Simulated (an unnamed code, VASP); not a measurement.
**HCl in VASP and in the unnamed code**

INCAR

```
PREC = Accurate
ENCUT = 520
EDIFF = 1E-6
ISMEAR = 0
SIGMA = 0.15
LREAL = F
LASPH = T
NELM = 80
ALGO = Normal
ISIF = 2
LWAVE = F
LCHARG = F
NBANDS = 11
```

KPOINTS

```
Automatic mesh
0
Gamma
  16 16 16
```

File POSCAR:

```
HCl
1.0
    0.0000000000      2.6006250000      2.6006250000
    2.6006250000      0.0000000000      2.6006250000
    2.6006250000      2.6006250000      0.0000000000
H Cl
1 1
Direct
    0.0000000000      0.0000000000      0.0000000000
    0.5000000000      0.5000000000      0.5000000000
```

Input for the unnamed code:

```yaml
crystal:
  lattice:
    - [0.0, 2.600625, 2.600625]
    - [2.600625, 0.0, 2.600625]
    - [2.600625, 2.600625, 0.0]
  atoms:
    - { symbol: H, position: [0.0, 0.0, 0.0] }
    - { symbol: Cl, position: [0.5, 0.5, 0.5] }
basis:
  ecutwfc: 420
kpoints:
  mp_grid: { grid: [16, 16, 16] }
hamiltonian:
  xc: lda
scf:
  occupations: { method: gaussian, width: 0.15 }
output:
  forces: true
  stress: true
  eigenvalues: true
```

Change from the starting cell: strain -0.050 along x and y, -0.050 along z, atoms carried along.

Alike in both runs: task single point; functional LDA; k mesh 16 × 16 × 16; occupations gaussian, width 0.15 eV; no spin polarisation.

|  | VASP | unnamed code |
| --- | --- | --- |
| version | VASP 6.6.1 | unnamed code |
| potentials or method | VASP PAW LDA potentials, release 64 (H, Cl) | scalar-relativistic, plane waves, PAW |
| plane-wave cutoff (eV) | 520 | 420 |
| valence electrons in the cell | 8 | 8 |

|  | VASP | unnamed code | unnamed code less VASP |
| --- | --- | --- | --- |
| gap on the k mesh at the Fermi level (eV) | none | none | - |
| pressure (GPa) | -12.3 | -12.3 | +0.07 |

LDA's correlation is that of Perdew and Zunger in VASP and of Perdew and Wang (1992) in the unnamed code. A gap of «none» marks a metal or a gap that the smearing closes.
